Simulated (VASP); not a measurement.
**Os: relaxation of cell and atoms with r2SCAN**

The system is Os.

```xyz
1
Lattice="-1.5180 1.5180 1.5180 1.5180 -1.5180 1.5180 1.5180 1.5180 -1.5180" Properties=species:S:1:pos:R:3 pbc="T T T"
Os    0.0000    0.0000    0.0000
```

This isn't the form of Os at room conditions, which is hcp.

```json
{"Program": "VASP 6.6.1", "Task": "relaxation of cell and atoms", "Functional": "r2SCAN", "Potentials or basis": "VASP PAW PBE potentials, release 64 (Os)", "Cutoff": "600 eV", "k mesh": "14 × 14 × 14", "Occupations": "fermi-dirac, width 0.1 eV", "Spin": "no spin polarisation", "Dipole correction": "no", "Further INCAR settings": "ALGO = Normal; EDIFF = 1e-07; IBRION = 2; EDIFFG = -0.01; NSW = 80; ISIF = 3"}
```

```json
{
 "Relaxed volume": "14.54 Å³/atom",
 "Relaxed cell": "a = 2.663 Å, b = 2.663 Å, c = 2.663 Å, α = 109.47°, β = 109.47°, γ = 109.47°",
 "Space group after relaxing (to 0.1 Å)": "Im-3m (No. 229)",
 "Energy gained by relaxing": "26.3 meV/atom",
 "Ionic steps": "4",
 "Pressure after relaxing": "-0.1 GPa",
 "Band gap on the k mesh": "zero (bands 4 and 5 overlap by 4.44 eV)"
}
```

Step by step:
```
step  energy change (eV)  largest force (eV/Å)  pressure (GPa)  volume (Å³)
   1              0.0000                0.0000           16.17        13.99
   2              0.3575                0.0000          -41.66        17.05
   3             -0.0262                0.0000           -1.10        14.58
   4             -0.0263                0.0000           -0.08        14.54
```

Final structure:
```
Os
1.0
    -1.53750    1.53750    1.53750
     1.53750   -1.53750    1.53750
     1.53750    1.53750   -1.53750
Os
1
Direct
  0.00000 0.00000 0.00000
```

Levels at points of the mesh, in eV from the Fermi level:
| k point | band 1 | band 2 | band 3 | band 4 | band 5 | band 6 | band 7 | band 8 |
| --- | --- | --- | --- | --- | --- | --- | --- | --- |
| (0.00, 0.00, 0.00) | -11.39 | -3.53 | -3.53 | -3.53 | -0.02 | -0.02 | 17.03 | 17.03 |
| (0.50, 0.00, 0.00) | -8.05 | -5.67 | -0.29 | -0.19 | 0.63 | 3.25 | 9.37 | 13.08 |
| (0.50, 0.50, 0.50) | -7.59 | -7.59 | 2.41 | 2.41 | 2.41 | 8.22 | 8.22 | 8.22 |

Wall time 2.5 min on 1 thread of Intel(R) Xeon(R) Processor (Emerald Rapids), with other jobs on the host, peak memory 0.16 GiB.

Caveat: the PAW data sets were made with another functional, which shifts forces and pressure a little; spin-orbit coupling is left out, which moves the levels of the heavy elements.
